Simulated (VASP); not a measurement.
A run of VASP 6.6.1 is set up as follows.

File INCAR:

```
SYSTEM = Ru
PREC = Accurate
ENCUT = 500
EDIFF = 1E-6
ISMEAR = -1
SIGMA = 0.08
LREAL = .FALSE.
LASPH = .TRUE.
NELM = 120
ALGO = Normal
ISIF = 2
LWAVE = .FALSE.
LCHARG = .FALSE.
GGA = PE
NBANDS = 21
GGA_COMPAT = .FALSE.
```

KPOINTS

```
Automatic mesh
0
G
  18 18 10
  0 0 0
```

POSCAR

```
Ru
1.0
    2.2563783675      0.0000000000      0.0000000000
   -1.1281891838      1.9540809868      0.0000000000
    0.0000000000      0.0000000000      3.6228299001
Ru
2
Direct
    0.3333333333      0.6666666667      0.2500000000
    0.6666666667      0.3333333333      0.7500000000
```

Potentials or basis: VASP PAW PBE potentials, release 64 (Ru_pv).

Command:

```bash
$ cat potpaw_PBE.64/Ru_pv/POTCAR > POTCAR
$ mpirun -np 1 vasp_std > vasp.out
```

Task: Estimate the pressure.

Result: 599.7 GPa.

Task: Predict the band gap on the k mesh.

Result: Zero (bands 14 and 15 overlap by 7.13 eV).

Stress tensor (GPa, compression positive):
```
599.22   0.00   0.00
  0.00 599.22   0.00
  0.00   0.00 600.63
```

Caveat: the cell stands under pressure; an empty level that is flat over the whole mesh can mark a ghost state of the potentials, or a narrow d or f band.

Run time: the PBE single point behind this (2 atoms in its input) took 44 s on one MPI rank of Intel Xeon (Emerald Rapids). The machine was shared, so the time is rough.
